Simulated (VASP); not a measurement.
Wanted: the native input for a VASP 6.6.1 run.

```
Task                   : single point
Functional             : PBE
Potentials or basis    : VASP PAW PBE potentials, release 64 (Ru_pv, Te)
Cutoff                 : 500 eV
k mesh                 : 5 × 5 × 5
Occupations            : gaussian, width 0.05 eV
Spin                   : collinear spin, ferromagnetic start
Starting moments       : [4.0, 0.0] μB
Dipole correction      : no
Further INCAR settings : ALGO = Normal; EDIFF = 1e-06; NBANDS = 21
```

The structure of TeRu lies in POSCAR:

```
TeRu
1.0
    0.0000000000      3.1139297200      3.1139297200
    3.1139297200      0.0000000000      3.1139297200
    3.1139297200      3.1139297200      0.0000000000
Ru Te
1 1
Direct
    0.0000000000      0.0000000000      0.0000000000
    0.2500000000      0.2500000000      0.2500000000
```

One way to write it, as run:

INCAR

```
PREC     = Accurate       # precision mode
ENCUT    = 500            # plane-wave cutoff, eV
EDIFF    = 1E-6           # SCF threshold, eV
ISMEAR   = 0              # smearing method
SIGMA    = 0.05           # smearing width, eV
LREAL    = False          # projectors in reciprocal space
LASPH    = True           # aspherical terms in the spheres
NELM     = 200            # most SCF steps
ALGO     = Normal         # electronic algorithm
ISIF     = 2              # what is computed and relaxed
LWAVE    = False          # write WAVECAR
LCHARG   = True           # write CHGCAR
ISPIN    = 2              # spin polarisation
MAGMOM   = 4 0            # initial moments
LORBIT   = 11             # projections on sites
LMAXMIX  = 4              # l up to which the mixer works
GGA      = PE             # functional
LELF     = True           # ELF
LVHAR    = True         
NBANDS   = 21             # bands
GGA_COMPAT= False
```

KPOINTS

```
Automatic mesh
0
Gamma
  5 5 5
```

Potentials or basis: VASP PAW PBE potentials, release 64 (Ru_pv, Te).

Run with:

```console
$ cat potpaw_PBE.64/Ru_pv/POTCAR potpaw_PBE.64/Te/POTCAR > POTCAR
$ mpirun -np 1 vasp_std > vasp.out
```

It gave:

| Item | Value |
| --- | --- |
| Pressure | -10.5 GPa |
| Band gap on the k mesh | zero (filled and empty bands overlap) |
| Net moment | 0.00 μB per cell |
| Valence electrons inside the program's atomic spheres | Ru 12.49; Te 3.32 |

Caveat: the cell stands under tension; spin-orbit coupling is left out, which moves the levels of the heavy elements.

It took 58 s on 1 thread of Intel Xeon 8481C, on a shared host, peak memory 0.2 GiB.
